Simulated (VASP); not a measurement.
# Y (Fm-3m) in VASP: further runs

The runs below take Y through single point, with PBEsol.

Program: VASP 6.6.1. These are calculated values, not measurements. Logs are shortened: lines on timing, memory, paths and dates and some standing lists are left out, and cuts for length are marked.

### Step 1. The cell of the first run

Symmetry: Fm-3m, No. 225, cubic system. The conventional cell has a = 4.964 Å, b = 4.964 Å, c = 4.964 Å, α = 90.00°, β = 90.00°, γ = 90.00°. Y (site symmetry m-3m) has 12 Y at 3.51 Å within 4.6 Å.

This isn't the form of Y at room conditions, which is hcp.

### Step 2. Single point, PBEsol

Input file INCAR:

```
SYSTEM = Y
ALGO     = Normal         ! electronic algorithm
EDIFF    = 1E-6           ! SCF threshold, eV
ENCUT    = 520            ! plane-wave cutoff, eV
GGA      = PS             ! functional
ISIF     = 2              ! what is computed and relaxed
ISMEAR   = 1              ! smearing method
LASPH    = .TRUE.         ! aspherical terms in the spheres
LCHARG   = .FALSE.        ! write CHGCAR
LREAL    = .FALSE.        ! projectors in reciprocal space
LWAVE    = .FALSE.        ! write WAVECAR
NBANDS   = 30             ! bands
NELM     = 80             ! most SCF steps
PREC     = Accurate       ! precision mode
SIGMA    = 0.1            ! smearing width, eV
```

Input file KPOINTS:

```
k-points
0
G
  5 5 5
  0 0 0
```

Input file POSCAR:

```
Y
1.0
    4.9640570330      0.0000000000      0.0000000000
    0.0000000000      4.9640570330      0.0000000000
    0.0000000000      0.0000000000      4.9640570330
Y
4
Direct
    0.0000000000      0.0000000000      0.0000000000
    0.0000000000      0.5000000000      0.5000000000
    0.5000000000      0.0000000000      0.5000000000
    0.5000000000      0.5000000000      0.0000000000
```

Potentials or basis: VASP PAW PBE potentials, release 64 (Y_sv).

Run with:

```bash
$ cat potpaw_PBE.64/Y_sv/POTCAR > POTCAR
$ mpirun -np 1 vasp_std > vasp.out
```

OUTCAR:

```text
SYSTEM = Y
   EDIFF = 1E-6
   ENCUT = 520
   GGA = PS
   ISIF = 2
   ISMEAR = 1
   LASPH = .TRUE.
   LREAL = .FALSE.
   NELM = 80
   PREC = Accurate

 ion  position               nearest neighbor table
   1  0.000  0.000  0.000-   2 3.51   3 3.51   4 3.51   2 3.51   3 3.51   2 3.51   4 3.51   2 3.51
                             3 3.51   4 3.51   3 3.51   4 3.51
   2  0.000  0.500  0.500-   1 3.51   3 3.51   4 3.51   1 3.51   4 3.51   1 3.51   3 3.51   1 3.51
                             3 3.51   4 3.51   4 3.51   3 3.51
   3  0.500  0.000  0.500-   1 3.51   2 3.51   4 3.51   1 3.51   4 3.51   2 3.51   4 3.51   4 3.51
                             1 3.51   2 3.51   1 3.51   2 3.51
   4  0.500  0.500  0.000-   1 3.51   2 3.51   3 3.51   2 3.51   3 3.51   1 3.51   3 3.51   3 3.51
                             1 3.51   2 3.51   2 3.51   1 3.51

  LATTYP: Found a simple cubic cell.
 ALAT       =     4.9640570330

  Lattice vectors:

 A1 = (   4.9640570330,   0.0000000000,   0.0000000000)
 A2 = (   0.0000000000,   4.9640570330,   0.0000000000)
 A3 = (   0.0000000000,   0.0000000000,   4.9640570330)

Analysis of symmetry for initial positions (statically):
=====================================================================
 Subroutine PRICEL returns following result:

  LATTYP: Found a face centered cubic cell.
 ALAT       =     4.9640570330

  Lattice vectors:

 A1 = (   2.4820285165,  -2.4820285165,   0.0000000000)
 A2 = (   2.4820285165,   0.0000000000,   2.4820285165)
 A3 = (   0.0000000000,  -2.4820285165,   2.4820285165)

   4 primitive cells build up your supercell.

 Routine SETGRP: Setting up the symmetry group for a
 simple cubic supercell.

 Subroutine GETGRP returns: Found 48 space group operations
 (whereof 48 operations were pure point group operations)
 out of a pool of 48 trial point group operations.

The static configuration has the point symmetry O_h .

Analysis of symmetry for dynamics (positions and initial velocities):
=====================================================================
 Subroutine PRICEL returns following result:

  LATTYP: Found a face centered cubic cell.
 ALAT       =     4.9640570330

  Lattice vectors:

 A1 = (   2.4820285165,  -2.4820285165,   0.0000000000)
 A2 = (   2.4820285165,   0.0000000000,   2.4820285165)
 A3 = (   0.0000000000,  -2.4820285165,   2.4820285165)

   4 primitive cells build up your supercell.

 Routine SETGRP: Setting up the symmetry group for a
 simple cubic supercell.

 Subroutine GETGRP returns: Found 48 space group operations
 (whereof 48 operations were pure point group operations)
 out of a pool of 48 trial point group operations.

The dynamic configuration has the point symmetry O_h .

 Subroutine INISYM returns: Found 48 space group operations
 (whereof 48 operations are pure point group operations),
 and found     4 'primitive' translations

----------------------------------------------------------------------------------------

                                     Primitive cell

  volume of cell :      30.5809

  direct lattice vectors                    reciprocal lattice vectors
     2.482028516 -2.482028516  0.000000000     0.201448129 -0.201448129 -0.201448129
     2.482028516  0.000000000  2.482028516     0.201448129  0.201448129  0.201448129
     0.000000000 -2.482028516  2.482028516    -0.201448129 -0.201448129  0.201448129

  length of vectors
     3.510118390  3.510118390  3.510118390     0.348918394  0.348918394  0.348918394

  position of ions in fractional coordinates (direct lattice)
     0.000000000  0.000000000  0.000000000

  ion indices of the primitive-cell ions
   primitive index   ion index
                 1           1

----------------------------------------------------------------------------------------

 KPOINTS: k-points

Automatic generation of k-mesh.
 Grid dimensions read from file:
 generate k-points for:    5    5    5

 Generating k-lattice:

  Cartesian coordinates                     Fractional coordinates (reciprocal lattice)
     0.040289626  0.000000000  0.000000000     0.200000000  0.000000000  0.000000000
     0.000000000  0.040289626  0.000000000     0.000000000  0.200000000  0.000000000
     0.000000000  0.000000000  0.040289626     0.000000000  0.000000000  0.200000000

  Length of vectors
     0.040289626  0.040289626  0.040289626

  Shift w.r.t. Gamma in fractional coordinates (k-lattice)
     0.000000000  0.000000000  0.000000000

 Subroutine IBZKPT returns following result:
 ===========================================

 Found     10 irreducible k-points:

 Following reciprocal coordinates:
            Coordinates               Weight
  0.000000  0.000000  0.000000      1.000000
  0.200000  0.000000  0.000000      6.000000
  0.400000  0.000000  0.000000      6.000000
  0.200000  0.200000  0.000000     12.000000
  0.400000  0.200000  0.000000     24.000000
  0.400000  0.400000  0.000000     12.000000
  0.200000  0.200000  0.200000      8.000000
  0.400000  0.200000  0.200000     24.000000
  0.400000  0.400000  0.200000     24.000000
  0.400000  0.400000  0.400000      8.000000
   k-points           NKPTS =     10   k-points in BZ     NKDIM =     10   number of bands    NBANDS=     30
   number of dos      NEDOS =    301   number of ions     NIONS =      4
   total plane-waves  NPLWV =  64000
   dimension x,y,z NGX =    40 NGY =   40 NGZ =   40
   dimension x,y,z NGXF=    80 NGYF=   80 NGZF=   80
   ions per type =               4
   NGX,Y,Z   is equivalent  to a cutoff of  13.40, 13.40, 13.40 a.u.
   NGXF,Y,Z  is equivalent  to a cutoff of  26.79, 26.79, 26.79 a.u.
 SYSTEM =  Y
   PREC   = accura    normal or accurate (medium, high low for compatibility)
   ISTART =      0    job   : 0-new  1-cont  2-samecut
   ICHARG =      2    charge: 1-file 2-atom 10-const
   ISPIN  =      1    spin polarized calculation?
   LNONCOLLINEAR =      F non collinear calculations
   LSORBIT =      F    spin-orbit coupling
   LASPH  =      T    aspherical Exc in radial PAW
   ENCUT  =  520.0 eV  38.22 Ry    6.18 a.u.   9.23  9.23  9.23*2*pi/ulx,y,z
   NELM   =     80;   NELMIN=  2; NELMDL= -5     # of ELM steps
   EDIFF  = 0.1E-05   stopping-criterion for ELM
   LREAL  =      F    real-space projection
   EDIFFG = 0.1E-04   stopping-criterion for IOM
   NSW    =      0    number of steps for IOM
   IBRION =     -1    ionic relax: 0-MD 1-quasi-New 2-CG
   NFREE  =      0    steps in history (QN), initial steepest desc. (CG)
   ISIF   =      2    stress and relaxation
   ISYM   =      2    0-nonsym 1-usesym 2-fastsym
   POTIM  = 0.5000    time-step for ionic-motion
   TEBEG  =    0.0;   TEEND  =   0.0 temperature during run
   PSTRESS=    0.0 pullay stress
   NELECT =      44.0000    total number of electrons
   NUPDOWN=      -1.0000    fix difference up-down
   EMIN   =  10.00;   EMAX   =-10.00  energy-range for DOS
   EFERMI =   0.00;   METHOD = LEGACY
   ISMEAR =     1;   SIGMA  =   0.10  broadening in eV -4-tet -1-fermi 0-gaus
   EFERMI_NEDOS =   21; number of points for ismear=-14 and -15
   IALGO  =     38    algorithm
   IMIX   =      4    mixing-type and parameters
     AMIX     =   0.40;   BMIX     =  1.00
     AMIX_MAG =   1.60;   BMIX_MAG =  1.00
  volume/ion in A,a.u.               =      30.58       206.37
  Fermi-wavevector in a.u.,A,eV,Ry     =   1.164275  2.200161 18.443195  1.355537
  Thomas-Fermi vector in A             =   2.300815
   LORBIT       =      0    0 simple, 1 ext, 2 COOP (PROOUT), +10 PAW based schemes
   GGA     = PS    functional components
   LHFCALC =     F    Hartree Fock is set to
   AEXX    =    0.0000 exact exchange contribution
   IVDW    =     0    specifies the selected vdW correction
   LEPSILON=     F    determine dielectric tensor
   LRPA    =     F    only Hartree local field effects (RPA)
 non-spin polarized calculation
 Methfessel and Paxton  Order N= 1 SIGMA  =   0.10
  energy-cutoff  :      520.00
  volume of cell :      122.32
 maximum number of plane-waves:      3306
 NGX is ok and might be reduce to    40

 number of electron      43.9999999 magnetization

 Free energy of the ion-electron system (eV)
  ---------------------------------------------------
  ext. energy  EPLUGINS =         0.00000000
  ---------------------------------------------------
  free energy    TOTEN  =       -27.19348684 eV

  energy without entropy =      -27.18889492  energy(sigma->0) =      -27.19195620

 E-fermi :   3.2672     XC(G=0):  -9.8116

 val. band max:        3.2384760442   @ k =   0.4000   0.2000   0.2000
 cond. band min:       3.2962380582   @ k =   0.4000   0.4000   0.2000
 fundamental gap:      0.0577620141
 Fermi energy:         3.2672354762

 k-point     1 :       0.0000    0.0000    0.0000
  band No.  band energies     occupation
      1     -39.1358      2.00000
      2     -39.0211      2.00000
      3     -39.0211      2.00000
      4     -39.0211      2.00000
      5     -19.4594      2.00000
      6     -19.4594      2.00000
[... 22 lines left out ...]
     29       5.6610      0.00000
     30       7.3089      0.00000

 k-point     2 :       0.2000    0.0000    0.0000
  band No.  band energies     occupation
      1     -39.1249      2.00000
      2     -39.0321      2.00000
      3     -39.0210      2.00000
      4     -39.0210      2.00000
      5     -19.4218      2.00000
      6     -19.4218      2.00000
[... 22 lines left out ...]
     29       5.3424      0.00000
     30       6.7851      0.00000

 k-point     3 :       0.4000    0.0000    0.0000
  band No.  band energies     occupation
      1     -39.0963      2.00000
      2     -39.0609      2.00000
      3     -39.0209      2.00000
      4     -39.0209      2.00000
      5     -19.3221      2.00000
      6     -19.3221      2.00000
[... 22 lines left out ...]
     29       5.9535      0.00000
     30       5.9551      0.00000

 k-point     4 :       0.2000    0.2000    0.0000
  band No.  band energies     occupation
      1     -39.1150      2.00000
      2     -39.0310      2.00000
      3     -39.0310      2.00000
      4     -39.0220      2.00000
      5     -19.3855      2.00000
      6     -19.3845      2.00000
[... 22 lines left out ...]
     29       5.4640      0.00000
     30       6.7109      0.00000

 k-point     5 :       0.4000    0.2000    0.0000
  band No.  band energies     occupation
      1     -39.0891      2.00000
      2     -39.0570      2.00000
      3     -39.0281      2.00000
      4     -39.0246      2.00000
      5     -19.3323      2.00000
      6     -19.2891      2.00000
[... 22 lines left out ...]
     29       6.0228      0.00000
     30       6.2611      0.00000

 k-point     6 :       0.4000    0.4000    0.0000
  band No.  band energies     occupation
      1     -39.0702      2.00000
      2     -39.0469      2.00000
      3     -39.0469      2.00000
      4     -39.0345      2.00000
      5     -19.3154      2.00000
      6     -19.3154      2.00000
[... 22 lines left out ...]
     29       6.0210      0.00000
     30       6.2266      0.00000

 k-point     7 :       0.2000    0.2000    0.2000
  band No.  band energies     occupation
      1     -39.1061      2.00000
      2     -39.0309      2.00000
      3     -39.0309      2.00000
      4     -39.0309      2.00000
      5     -19.3800      2.00000
      6     -19.3800      2.00000
[... 22 lines left out ...]
     29       5.4316      0.00000
     30       6.8960      0.00000

 k-point     8 :       0.4000    0.2000    0.2000
  band No.  band energies     occupation
      1     -39.0829      2.00000
      2     -39.0541      2.00000
      3     -39.0307      2.00000
      4     -39.0307      2.00000
      5     -19.3733      2.00000
      6     -19.3733      2.00000
[... 22 lines left out ...]
     29       5.5817      0.00000
     30       6.0933      0.00000

 k-point     9 :       0.4000    0.4000    0.2000
  band No.  band energies     occupation
      1     -39.0667      2.00000
      2     -39.0468      2.00000
      3     -39.0468      2.00000
      4     -39.0378      2.00000
      5     -19.4135      2.00000
      6     -19.3947      2.00000
[... 22 lines left out ...]
     29       5.3928      0.00000
     30       5.6710      0.00000

 k-point    10 :       0.4000    0.4000    0.4000
  band No.  band energies     occupation
      1     -39.0576      2.00000
      2     -39.0466      2.00000
      3     -39.0466      2.00000
      4     -39.0466      2.00000
      5     -19.4777      2.00000
      6     -19.4777      2.00000
[... 22 lines left out ...]
     29       5.0598     -0.00000
     30       5.1796     -0.00000

------------------------ aborting loop because EDIFF is reached ----------------------------------------

  FORCE on cell =-STRESS in cart. coord.  units (eV):
  Direction    XX          YY          ZZ          XY          YZ          ZX
  --------------------------------------------------------------------------------------
  -------------------------------------------------------------------------------------
  Total       -0.1091305     -0.1091305     -0.1091305     -0.0000000     -0.0000000      0.0000000
  in kB       -1.4293761     -1.4293761     -1.4293761     -0.0000000     -0.0000000      0.0000000
  external PRESSURE =      -1.4293761 kB  Pullay stress =       0.0000000 kB

 VOLUME and BASIS-vectors are now :
 -----------------------------------------------------------------------------
  energy-cutoff  :      520.00
  volume of cell :      122.32
      direct lattice vectors                 reciprocal lattice vectors
     4.964057033  0.000000000  0.000000000     0.201448129  0.000000000  0.000000000
     0.000000000  4.964057033  0.000000000     0.000000000  0.201448129  0.000000000
     0.000000000  0.000000000  4.964057033     0.000000000  0.000000000  0.201448129

 POSITION                                       TOTAL-FORCE (eV/Angst)
 -----------------------------------------------------------------------------------
      0.00000      0.00000      0.00000         0.000000     -0.000000      0.000000
      0.00000      2.48203      2.48203        -0.000000      0.000000      0.000000
      2.48203      0.00000      2.48203         0.000000     -0.000000     -0.000000
      2.48203      2.48203      0.00000        -0.000000      0.000000     -0.000000
 -----------------------------------------------------------------------------------
    total drift:                               -0.000000     -0.000000     -0.000000

  FREE ENERGIE OF THE ION-ELECTRON SYSTEM (eV)
  ---------------------------------------------------
  free  energy   TOTEN  =       -27.1934868427 eV

  energy  without entropy=      -27.1888949249  energy(sigma->0) =      -27.19195620
```

Wall time 56 s (1 thread of Intel Xeon 6975P-C (Granite Rapids), shared host); peak memory 0.25 GiB.

Results:

```
Free energy            : -27.1935 eV
Pressure               : -0.1 GPa
Band gap on the k mesh : zero (bands 22 and 23 overlap by 1.49 eV)
```

Caveat: the PAW data sets were made with another functional, which shifts forces and pressure a little.

[end of part 1 of 2]

The gap in the log of VASP goes by the Fermi energy; the results here count the filled bands.